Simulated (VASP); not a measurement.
## Li: single point with LDA

Li:

```
CELL_PARAMETERS angstrom
10.08665 0.00000 0.00000
0.00000 10.08665 0.00000
0.00000 0.00000 10.08665
ATOMIC_POSITIONS crystal
Li 0.00000 0.00000 0.00000
Li 0.00000 0.00000 0.33333
Li 0.00000 0.00000 0.66667
Li 0.00000 0.33333 0.00000
Li 0.00000 0.33333 0.33333
Li 0.00000 0.33333 0.66667
Li 0.00000 0.66667 0.00000
Li 0.00000 0.66667 0.33333
Li 0.00000 0.66667 0.66667
Li 0.33333 0.00000 0.00000
Li 0.33333 0.00000 0.33333
Li 0.33333 0.00000 0.66667
Li 0.33333 0.33333 0.00000
Li 0.33333 0.33333 0.33333
Li 0.33333 0.33333 0.66667
Li 0.33333 0.66667 0.00000
Li 0.33333 0.66667 0.33333
Li 0.33333 0.66667 0.66667
Li 0.66667 0.00000 0.00000
Li 0.66667 0.00000 0.33333
Li 0.66667 0.00000 0.66667
Li 0.66667 0.33333 0.00000
Li 0.66667 0.33333 0.33333
Li 0.66667 0.33333 0.66667
Li 0.66667 0.66667 0.00000
Li 0.66667 0.66667 0.33333
Li 0.66667 0.66667 0.66667
Li 0.16667 0.16667 0.16667
Li 0.16667 0.16667 0.50000
Li 0.16667 0.16667 0.83333
Li 0.16667 0.50000 0.16667
Li 0.16667 0.50000 0.50000
Li 0.16667 0.50000 0.83333
Li 0.16667 0.83333 0.16667
Li 0.16667 0.83333 0.50000
Li 0.16667 0.83333 0.83333
Li 0.50000 0.16667 0.16667
Li 0.50000 0.16667 0.50000
Li 0.50000 0.16667 0.83333
Li 0.50000 0.50000 0.16667
Li 0.50000 0.50000 0.50000
Li 0.50000 0.50000 0.83333
Li 0.50000 0.83333 0.16667
Li 0.50000 0.83333 0.50000
Li 0.50000 0.83333 0.83333
Li 0.83333 0.16667 0.16667
Li 0.83333 0.16667 0.50000
Li 0.83333 0.16667 0.83333
Li 0.83333 0.50000 0.16667
Li 0.83333 0.50000 0.50000
Li 0.83333 0.50000 0.83333
Li 0.83333 0.83333 0.16667
Li 0.83333 0.83333 0.50000
Li 0.83333 0.83333 0.83333
```

```json
{
  "Program": "VASP 6.6.1",
  "Task": "single point",
  "Functional": "LDA",
  "Potentials or basis": "VASP PAW LDA potentials, release 64 (Li_sv)",
  "Cutoff": "750 eV",
  "k mesh": "1 × 1 × 1",
  "Occupations": "methfessel-paxton, width 0.1 eV",
  "Spin": "no spin polarisation"
}
```

```
Pressure               : -0.7 GPa
Band gap on the k mesh : 1.22 eV
```

Levels at points of the mesh, in eV from the valence-band top:
| k point | band 77 | band 78 | band 79 | band 80 | band 81 | band 82 | band 83 | band 84 | band 85 | band 86 |
| --- | --- | --- | --- | --- | --- | --- | --- | --- | --- | --- |
| (0.00, 0.00, 0.00) | 0.00 | 0.00 | 0.00 | 0.00 | 0.00 | 1.22 | 1.22 | 1.22 | 1.22 | 1.22 |

Run time: 5.5 min on 1 thread of Intel Xeon 8481C (shared host), peak memory 0.77 GiB.

Caveat: the k points lie up to 0.62 Å⁻¹ apart; an odd mesh through Γ misses points on the zone boundary, where band edges can lie.
